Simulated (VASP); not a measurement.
Runs of VASP 6.6.1 on VN (rocksalt type). The structure is that of space group Fm-3m (No. 225), or close to it. The cells are those of the table. 

```tsv
task	cell	cutoff (eV)	k mesh for the DOS	occupations for the DOS	gap on the mesh (eV)	pressure (GPa)
single point	a = 2.675 Å, angles 60.0°, 2 atoms	600	-	-	none	(b)
single point	a = 2.822 Å, angles 60.0°, 2 atoms	600	-	-	none	24.9
single point	a = 2.881 Å, angles 60.0°, 2 atoms	600	-	-	none	0.5
single point	a = 2.582 Å, angles 60.0°, 2 atoms	600	-	-	none	228.4
single point	a = 2.483 Å, angles 60.0°, 2 atoms	600	-	-	none	(a)
single point	a = 2.761 Å, angles 60.0°, 2 atoms	600	-	-	none	58.6
```

Alike in all rows: level PBEsol; potentials or basis VASP PAW PBE potentials, release 64 (V_sv, N); no spin polarisation; k mesh 17 × 17 × 17; smearing fermi-dirac 0.1 eV.

Question: Estimate the missing entries.

Answer: (a) 395.7; (b) 124.6.

Caveats: the PAW data sets were made with another functional, which shifts forces and pressure a little; the run has no spin polarisation.

A gap of «none» marks levels without a gap at the run's occupations.

Time and hardware: 6 timed runs behind this (PBEsol single point; inputs of 2 atoms) took 16 to 22 s of wall time each (median 17 s), on one MPI rank of Intel Xeon 6975P-C (Granite Rapids). Launch command: `mpirun -np 1 vasp_std > vasp.out`. The hosts were shared, so the times are rough.
